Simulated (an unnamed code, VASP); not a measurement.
# One calculation of AsH3, two programs

The input INCAR:

```
PREC = Accurate ; ENCUT = 400
EDIFF = 1E-6 ; ISMEAR = 0
SIGMA = 0.005 ; LREAL = False
LASPH = True ; NELM = 120
ALGO = Normal ; ISIF = 2
LWAVE = False ; LCHARG = True
GGA = RP ; LELF = True
LVHAR = True ; NBANDS = 17
GGA_COMPAT = False ; NELMDL = -8
```

Contents of KPOINTS:

```
regular mesh
0
Gamma
  1 1 1
```

POSCAR

```
AsH3
1.0
   12.5572003111      0.0000000000      0.0000000000
    0.0000000000     13.0572003111      0.0000000000
    0.0000000000      0.0000000000     13.5572003111
As H
1 3
Direct
    0.5262628400      0.5096004700      0.4578352900
    0.5290580700      0.4128441100      0.5217632200
    0.5511202500      0.5766399000      0.5477206000
    0.4063777000      0.5214262000      0.4756737900
```

Input for the unnamed code:

```yaml
crystal:
  lattice:
    - [12.5572003111, 0.0, 0.0]
    - [0.0, 13.0572003111, 0.0]
    - [0.0, 0.0, 13.5572003111]
  atoms:
    - { symbol: As, position: [0.52626284, 0.50960047, 0.45783529] }
    - { symbol: H, position: [0.52905807, 0.41284411, 0.52176322] }
    - { symbol: H, position: [0.55112025, 0.5766399, 0.5477206] }
    - { symbol: H, position: [0.4063777, 0.5214262, 0.47567379] }
hamiltonian:
  xc: rpbe
kpoints:
  mp_grid: { grid: [1, 1, 1] }
scf:
  occupations: { method: gaussian, width: 0.005 }
  max_iter: 140
  lower_state_search: "off"
output:
  forces: true
```

Alike in both runs: task single point; functional RPBE; k mesh 1 × 1 × 1; occupations gaussian, width 0.005 eV; no spin polarisation.

|  | VASP | unnamed code |
| --- | --- | --- |
| version | VASP 6.6.1 | unnamed code |
| potentials or method | VASP PAW PBE potentials, release 64 (As_d, H) | scalar-relativistic, plane waves, PAW |
| plane-wave cutoff (eV) | 400 | 420 |
| valence electrons in the cell | 18 | 18 |

The unnamed code gave:

```
rms of the force components (eV/Å) : 0.040
```

Question: Estimate VASP's values.

Answer: rms of the force components (eV/Å): 0.019.

VASP's potentials were made for PBE, not for RPBE. Atom by atom the forces differ by 0.025 eV/Å (rms over components).

Run times:

|  | unnamed code | VASP |
| --- | --- | --- |
| wall time | 6.4 s | not given |
| run on | 2 threads | 1 core |
| processor | AMD EPYC 7R13 (Zen 3) | Intel Xeon Platinum 8259CL (Skylake/Cascade Lake) |
| GPUs | 1 NVIDIA H100 GPU | none |
| launch command | not recorded | `mpirun -np 1 vasp_gam > vasp.out` |

Each time is that of a single run on a shared host, so it is rough. A time includes anything else that the run computed. The unnamed code was a development build. These times show the scale of the cost.
